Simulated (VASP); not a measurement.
# MoS2 in VASP: a series of runs

Runs on MoS2. Level: PBE. Tasks: single point.

Program: VASP 6.6.1. These are calculated values, not measurements. Logs are shortened: lines on timing, memory, paths and dates and some standing lists are left out, and cuts for length are marked.

## Step 1: The cell of the first run

The cell holds a slab with vacuum, 3 atoms: a = 3.214 Å, b = 3.214 Å, c = 30.103 Å, α = 90.00°, β = 90.00°, γ = 120.00°.

## Step 2: Single point, PBE

INCAR reads:

```
PREC     = Accurate       # precision mode
ENCUT    = 400            # plane-wave cutoff, eV
EDIFF    = 1E-6           # SCF threshold, eV
ISMEAR   = -1             # smearing method
SIGMA    = 0.02           # smearing width, eV
LREAL    = False          # projectors in reciprocal space
LASPH    = True           # aspherical terms in the spheres
NELM     = 120            # most SCF steps
ALGO     = Normal         # electronic algorithm
ISIF     = 2              # what is computed and relaxed
LWAVE    = False          # write WAVECAR
LCHARG   = False          # write CHGCAR
LDIPOL   = True         
IDIPOL   = 3            
DIPOL    = 0.5 0.5 0.299
GGA      = PE             # functional
NBANDS   = 20             # bands
GGA_COMPAT= False        
NELMDL   = -8
```

KPOINTS reads:

```
Automatic mesh
0
Gamma
  6 6 1
```

POSCAR reads:

```
MoS2
1.0
    3.2137650104      0.0000000000      0.0000000000
   -1.6068825052      2.7832021408      0.0000000000
    0.0000000000      0.0000000000     30.1028110312
Mo S
1 2
Direct
    0.0000000000      0.0000000000      0.2989754010
    0.3333333333      0.6666666667      0.3506585513
    0.6666666667      0.3333333333      0.2472922507
```

Potentials or basis: VASP PAW PBE potentials, release 64 (Mo_sv, S).

Run with:

```sh
> cat potpaw_PBE.64/Mo_sv/POTCAR potpaw_PBE.64/S/POTCAR > POTCAR
> mpirun -np 1 vasp_std > vasp.out
```

OUTCAR:

```text
PREC = Accurate
   ENCUT = 400
   EDIFF = 1E-6
   ISMEAR = -1
   LREAL = False
   LASPH = True
   NELM = 120
   ISIF = 2
   GGA = PE
   NELMDL = -8

 ion  position               nearest neighbor table
   1  0.000  0.000  0.299-   2 2.42   3 2.42   3 2.42   2 2.42   3 2.42   2 2.42
   2  0.333  0.667  0.351-   1 2.42   1 2.42   1 2.42
   3  0.667  0.333  0.247-   1 2.42   1 2.42   1 2.42

  LATTYP: Found a hexagonal cell.
 ALAT       =     3.2137650104
 C/A-ratio  =     9.3668363847

  Lattice vectors:

 A1 = (   3.2137650104,   0.0000000000,   0.0000000000)
 A2 = (  -1.6068825052,   2.7832021408,   0.0000000000)
 A3 = (   0.0000000000,   0.0000000000,  30.1028110312)

Analysis of symmetry for initial positions (statically):
=====================================================================
 Subroutine PRICEL returns:
 Original cell was already a primitive cell.

 Routine SETGRP: Setting up the symmetry group for a
 hexagonal supercell.

 Subroutine GETGRP returns: Found 12 space group operations
 (whereof  6 operations were pure point group operations)
 out of a pool of 24 trial point group operations.

The static configuration has the point symmetry C_3v.
 The point group associated with its full space group is D_3d.

Analysis of symmetry for dynamics (positions and initial velocities):
=====================================================================
 Subroutine PRICEL returns:
 Original cell was already a primitive cell.

 Routine SETGRP: Setting up the symmetry group for a
 hexagonal supercell.

 Subroutine GETGRP returns: Found 12 space group operations
 (whereof  6 operations were pure point group operations)
 out of a pool of 24 trial point group operations.

The dynamic configuration has the point symmetry C_3v.
 The point group associated with its full space group is D_3d.

 Subroutine INISYM returns: Found 12 space group operations
 (whereof  6 operations are pure point group operations),
 and found     1 'primitive' translations

----------------------------------------------------------------------------------------

                                     Primitive cell

  volume of cell :     269.2563

  direct lattice vectors                    reciprocal lattice vectors
     3.213765010  0.000000000  0.000000000     0.311161518  0.179649186  0.000000000
    -1.606882505  2.783202141  0.000000000     0.000000000  0.359298373  0.000000000
     0.000000000  0.000000000 30.102811031     0.000000000  0.000000000  0.033219489

  length of vectors
     3.213765010  3.213765010 30.102811031     0.359298373  0.359298373  0.033219489

  position of ions in fractional coordinates (direct lattice)
     0.000000000  0.000000000  0.298975401
     0.333333333  0.666666667  0.350658551
     0.666666667  0.333333333  0.247292251

  ion indices of the primitive-cell ions
   primitive index   ion index
                 1           1
                 2           2
                 3           3

----------------------------------------------------------------------------------------

 KPOINTS: Automatic mesh

Automatic generation of k-mesh.
 Grid dimensions read from file:
 generate k-points for:    6    6    1

 Generating k-lattice:

  Cartesian coordinates                     Fractional coordinates (reciprocal lattice)
     0.051860253  0.029941531  0.000000000     0.166666667  0.000000000  0.000000000
     0.000000000  0.059883062  0.000000000     0.000000000  0.166666667  0.000000000
     0.000000000  0.000000000  0.033219489     0.000000000  0.000000000  1.000000000

  Length of vectors
     0.059883062  0.059883062  0.033219489

  Shift w.r.t. Gamma in fractional coordinates (k-lattice)
     0.000000000  0.000000000  0.000000000

 Subroutine IBZKPT returns following result:
 ===========================================

 Found      7 irreducible k-points:

 Following reciprocal coordinates:
            Coordinates               Weight
  0.000000  0.000000  0.000000      1.000000
  0.166667  0.000000  0.000000      6.000000
  0.333333  0.000000  0.000000      6.000000
  0.500000  0.000000  0.000000      3.000000
  0.166667  0.166667  0.000000      6.000000
  0.333333  0.166667  0.000000     12.000000
  0.333333  0.333333  0.000000      2.000000
   k-points           NKPTS =      7   k-points in BZ     NKDIM =      7   number of bands    NBANDS=     20
   number of dos      NEDOS =    301   number of ions     NIONS =      3
   total plane-waves  NPLWV = 112896
   dimension x,y,z NGX =    24 NGY =   24 NGZ =  196
   dimension x,y,z NGXF=    48 NGYF=   48 NGZF=  392
   ions per type =               1   2
   NGX,Y,Z   is equivalent  to a cutoff of  12.42, 12.42, 10.82 a.u.
   NGXF,Y,Z  is equivalent  to a cutoff of  24.83, 24.83, 21.65 a.u.
 SYSTEM =  unknown system
   PREC   = accura    normal or accurate (medium, high low for compatibility)
   ISTART =      0    job   : 0-new  1-cont  2-samecut
   ICHARG =      2    charge: 1-file 2-atom 10-const
   ISPIN  =      1    spin polarized calculation?
   LNONCOLLINEAR =      F non collinear calculations
   LSORBIT =      F    spin-orbit coupling
   LASPH  =      T    aspherical Exc in radial PAW
   ENCUT  =  400.0 eV  29.40 Ry    5.42 a.u.   5.24  5.24 49.09*2*pi/ulx,y,z
   NELM   =    120;   NELMIN=  2; NELMDL= -8     # of ELM steps
   EDIFF  = 0.1E-05   stopping-criterion for ELM
   LREAL  =      F    real-space projection
   EDIFFG = 0.1E-04   stopping-criterion for IOM
   NSW    =      0    number of steps for IOM
   IBRION =     -1    ionic relax: 0-MD 1-quasi-New 2-CG
   NFREE  =      0    steps in history (QN), initial steepest desc. (CG)
   ISIF   =      2    stress and relaxation
   ISYM   =      2    0-nonsym 1-usesym 2-fastsym
   POTIM  = 0.5000    time-step for ionic-motion
   TEBEG  =    0.0;   TEEND  =   0.0 temperature during run
   PSTRESS=    0.0 pullay stress
   NELECT =      26.0000    total number of electrons
   NUPDOWN=      -1.0000    fix difference up-down
   EMIN   =  10.00;   EMAX   =-10.00  energy-range for DOS
   EFERMI =   0.00;   METHOD = LEGACY
   ISMEAR =    -1;   SIGMA  =   0.02  broadening in eV -4-tet -1-fermi 0-gaus
   EFERMI_NEDOS =   21; number of points for ismear=-14 and -15
   IALGO  =     38    algorithm
   IMIX   =      4    mixing-type and parameters
     AMIX     =   0.40;   BMIX     =  1.00
     AMIX_MAG =   1.60;   BMIX_MAG =  1.00
  volume/ion in A,a.u.               =      89.75       605.68
  Fermi-wavevector in a.u.,A,eV,Ry     =   0.751065  1.419306  7.675020  0.564098
  Thomas-Fermi vector in A             =   1.847960
   LORBIT       =      0    0 simple, 1 ext, 2 COOP (PROOUT), +10 PAW based schemes
   GGA     = PE    functional components
   LHFCALC =     F    Hartree Fock is set to
   AEXX    =    0.0000 exact exchange contribution
   IVDW    =     0    specifies the selected vdW correction
   LEPSILON=     F    determine dielectric tensor
   LRPA    =     F    only Hartree local field effects (RPA)
 non-spin polarized calculation
  energy-cutoff  :      400.00
  volume of cell :      269.26
 maximum number of plane-waves:      4928
 NGX is ok and might be reduce to    24
   NGX = 11   NGY = 11   NGZ = 99

 dipolmoment           0.000000      0.000000     -0.000004 electrons x Angstroem

 number of electron      26.0000002 magnetization

 dipolmoment           0.000000      0.000000      0.000000 electrons x Angstroem

 Free energy of the ion-electron system (eV)
  ---------------------------------------------------
  ext. energy  EPLUGINS =         0.00000000
  ---------------------------------------------------
  free energy    TOTEN  =       -21.04419738 eV

  energy without entropy =      -21.04419482  energy(sigma->0) =      -21.04419610

 E-fermi :  -2.6666     XC(G=0):  -2.5368

 val. band max:       -2.8645200845   @ k =   0.0000   0.0000   0.0000
 cond. band min:      -2.4466400160   @ k =   0.1667   0.1667   0.0000
 fundamental gap:      0.4178800685
 Fermi energy:        -2.6665661322

 k-point     1 :       0.0000    0.0000    0.0000
  band No.  band energies     occupation
      1     -64.3880      2.00000
      2     -38.4080      2.00000
      3     -38.3920      2.00000
      4     -38.3920      2.00000
      5     -17.3115      2.00000
      6     -16.1216      2.00000
[... 12 lines left out ...]
     19       2.1128      0.00000
     20       2.6020      0.00000

 k-point     2 :       0.1667    0.0000    0.0000
  band No.  band energies     occupation
      1     -64.3798      2.00000
      2     -38.4777      2.00000
      3     -38.4118      2.00000
      4     -38.3913      2.00000
      5     -16.9057      2.00000
      6     -16.0090      2.00000
[... 12 lines left out ...]
     19       2.7034      0.00000
     20       3.1467      0.00000

 k-point     3 :       0.3333    0.0000    0.0000
  band No.  band energies     occupation
      1     -64.3632      2.00000
      2     -38.6452      2.00000
      3     -38.4511      2.00000
      4     -38.3575      2.00000
      5     -16.0540      2.00000
      6     -15.6457      2.00000
[... 12 lines left out ...]
     19       3.9312      0.00000
     20       4.1171      0.00000

 k-point     4 :       0.5000    0.0000    0.0000
  band No.  band energies     occupation
      1     -64.3549      2.00000
      2     -38.7273      2.00000
      3     -38.4705      2.00000
      4     -38.3405      2.00000
      5     -15.8275      2.00000
      6     -15.0923      2.00000
[... 12 lines left out ...]
     19       3.5867      0.00000
     20       4.6114      0.00000

 k-point     5 :       0.1667    0.1667    0.0000
  band No.  band energies     occupation
      1     -64.3674      2.00000
      2     -38.5876      2.00000
      3     -38.4577      2.00000
      4     -38.3659      2.00000
      5     -16.2194      2.00000
      6     -15.8196      2.00000
[... 12 lines left out ...]
     19       3.7566      0.00000
     20       4.2153      0.00000

 k-point     6 :       0.3333    0.1667    0.0000
  band No.  band energies     occupation
      1     -64.3549      2.00000
      2     -38.6845      2.00000
      3     -38.5146      2.00000
      4     -38.3406      2.00000
      5     -15.6707      2.00000
      6     -15.2955      2.00000
[... 12 lines left out ...]
     19       4.2700      0.00000
     20       5.2254      0.00000

 k-point     7 :       0.3333    0.3333    0.0000
  band No.  band energies     occupation
      1     -64.3508      2.00000
      2     -38.6256      2.00000
      3     -38.6256      2.00000
      4     -38.3322      2.00000
      5     -15.2918      2.00000
      6     -15.2918      2.00000
[... 12 lines left out ...]
     19       5.6652      0.00000
     20       5.6652      0.00000

------------------------ aborting loop because EDIFF is reached ----------------------------------------

 vacuum level on the upper side and lower side of the slab       (xc-potential included)        -0.008        -0.008

  FORCE on cell =-STRESS in cart. coord.  units (eV):
  Direction    XX          YY          ZZ          XY          YZ          ZX
  --------------------------------------------------------------------------------------
  -------------------------------------------------------------------------------------
  Total       -0.0606657     -0.0606657      0.5803765     -0.0000000      0.0000000      0.0000000
  in kB       -0.3609839     -0.3609839      3.4534606     -0.0000000      0.0000000      0.0000000
  external PRESSURE =       0.9104976 kB  Pullay stress =       0.0000000 kB

 VOLUME and BASIS-vectors are now :
 -----------------------------------------------------------------------------
  energy-cutoff  :      400.00
  volume of cell :      269.26
      direct lattice vectors                 reciprocal lattice vectors
     3.213765010  0.000000000  0.000000000     0.311161518  0.179649186  0.000000000
    -1.606882505  2.783202141  0.000000000     0.000000000  0.359298373  0.000000000
     0.000000000  0.000000000 30.102811031     0.000000000  0.000000000  0.033219489

 POSITION                                       TOTAL-FORCE (eV/Angst)
 -----------------------------------------------------------------------------------
      0.00000      0.00000      9.00000         0.000000      0.000000      0.000000
     -0.00000      1.85547     10.55581        -0.000000      0.000000      0.225796
      1.60688      0.92773      7.44419         0.000000      0.000000     -0.225796
 -----------------------------------------------------------------------------------
    total drift:                               -0.000000     -0.000000      0.000022

  FREE ENERGIE OF THE ION-ELECTRON SYSTEM (eV)
  ---------------------------------------------------
  free  energy   TOTEN  =       -21.0441973809 eV

  energy  without entropy=      -21.0441948223  energy(sigma->0) =      -21.04419610

 vacuum level on the upper side and lower side of the slab         2.538         2.538
```

Wall time 2.4 min (1 thread of Intel Xeon 8259CL, shared host); peak memory 0.28 GiB.

What came out:

```
Free energy            : -21.0442 eV
Largest force          : 0.226 eV/Å
Band gap on the k mesh : zero (bands 13 and 14 overlap by 0.85 eV)
```

Forces on the atoms (eV/Å):
```
Mo   0.000  0.000  0.000
S    0.000  0.000  0.226
S    0.000  0.000 -0.226
```

Caveat: the k points lie up to 0.38 Å⁻¹ apart, too coarse for converged energies and pressures of a metal.

## Step 3: Single point, PBE

INCAR reads:

```
SYSTEM = MoS2
PREC = Accurate
ENCUT = 400
EDIFF = 1E-6
ISMEAR = -1
SIGMA = 0.02
LREAL = .False.
LASPH = .True.
NELM = 120
ALGO = Normal
ISIF = 2
LWAVE = .False.
LCHARG = .False.
LDIPOL = .True.
IDIPOL = 3
DIPOL = 0.5 0.5 0.299
GGA = PE
NBANDS = 20
GGA_COMPAT = .False.
NELMDL = -8
```

KPOINTS reads:

```
Automatic mesh
0
Gamma
  6 6 1
  0 0 0
```

POSCAR is that of step 2.

Potentials or basis: VASP PAW PBE potentials, release 64 (Mo_sv, S).

Run with:

```sh
> cat potpaw_PBE.64/Mo_sv/POTCAR potpaw_PBE.64/S/POTCAR > POTCAR
> mpirun -np 1 vasp_std > vasp.out
```

It took 2.3 min on 1 thread of Intel Xeon 8259CL, shared host; peak memory 0.28 GiB.

The run converged. Its results:

```yaml
Free_energy: -21.0442 eV
Largest_force: 0.226 eV/Å
Band_gap_on_the_k_mesh: zero (bands 13 and 14 overlap by 0.85 eV)
```

Forces on the atoms (eV/Å):
```
Mo   0.000  0.000  0.000
S    0.000  0.000  0.226
S    0.000  0.000 -0.226
```

Levels at points of the mesh, in eV from the Fermi level:
```csv
k point,band 11,band 12,band 13,band 14,band 15,band 16
"(0.00, 0.00, 0.00)",-0.85,-0.85,-0.64,-0.20,-0.20,3.36
"(0.50, 0.00, 0.00)",-2.70,-1.87,-1.55,1.05,1.83,3.55
```

Caveat: the k points lie up to 0.38 Å⁻¹ apart, too coarse for converged energies and pressures of a metal.

The gap in the log of VASP goes by the Fermi energy; the results here count the filled bands.